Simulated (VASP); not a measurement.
A run of VASP 6.6.1 is set up as follows.

Contents of INCAR:

```
ALGO     = Normal         # electronic algorithm
EDIFF    = 1E-8           # SCF threshold, eV
ENCUT    = 600            # plane-wave cutoff, eV
GGA      = RE             # functional
IBRION   = 6              # ionic algorithm
ISIF     = 3              # what is computed and relaxed
ISMEAR   = 0              # smearing method
LASPH    = T              # aspherical terms in the spheres
LCHARG   = F              # write CHGCAR
LREAL    = F              # projectors in reciprocal space
LWAVE    = F              # write WAVECAR
NELM     = 60             # most SCF steps
NFREE    = 2            
NSW      = 1              # ionic steps
POTIM    = 0.015          # step
PREC     = Accurate       # precision mode
SIGMA    = 0.01           # smearing width, eV
```

KPOINTS

```
k-points
0
Gamma
  6 6 6
```

File POSCAR:

```
CaSe
1.0
    0.0000000000      2.9673799406      2.9673799406
    2.9673799406      0.0000000000      2.9673799406
    2.9673799406      2.9673799406      0.0000000000
Ca Se
1 1
Direct
    0.0000000000      0.0000000000      0.0000000000
    0.5000000000      0.5000000000      0.5000000000
```

Potentials or basis: VASP PAW PBE potentials, release 64 (Ca_sv, Se).

Launch:

```bash
$ cat potpaw_PBE.64/Ca_sv/POTCAR potpaw_PBE.64/Se/POTCAR > POTCAR
$ mpirun -np 1 vasp_std > vasp.out
```

Problem. Predict the elastic constants C11, C12, C44.

Solution. 117, 22, 27 GPa.

Problem. Estimate the Voigt bulk modulus.

Solution. 53 GPa.

Problem. Estimate the highest phonon frequency at Γ, LO-TO splitting left out.

Solution. 177 cm⁻¹.

Phonon frequencies in cm⁻¹ (negative: imaginary):
| q point | frequencies |
| --- | --- |
| (0.000, 0.000, 0.000) | 0 0 0 177 177 177 |

Note on the elastic constants: the cell is under a pressure of 2.2 GPa, the mean of the first three numbers on OUTCAR's first "in kB" line. With IBRION = 6, VASP's tables follow a convention in which the nine constants of the upper-left block (C11, C12, …, C33) lack the cell's pressure, while stability, moduli and sound speeds follow from the slopes of stress against strain, which include it. So 2.2 GPa was added to those nine, and the others, such as C44, are unchanged. That makes C11 117 GPa in place of 114, and the Voigt bulk modulus 53 GPa in place of 51.

Caveat: the cell is under stress, which shifts elastic constants; the PAW data sets were made with another functional, which shifts forces and pressure a little.

Cost: the revPBE elastic-constant run behind this (2 atoms in its input) took 13 min on one MPI rank of AMD EPYC 7R13 (Zen 3). The host was shared with other jobs, which can slow a run.
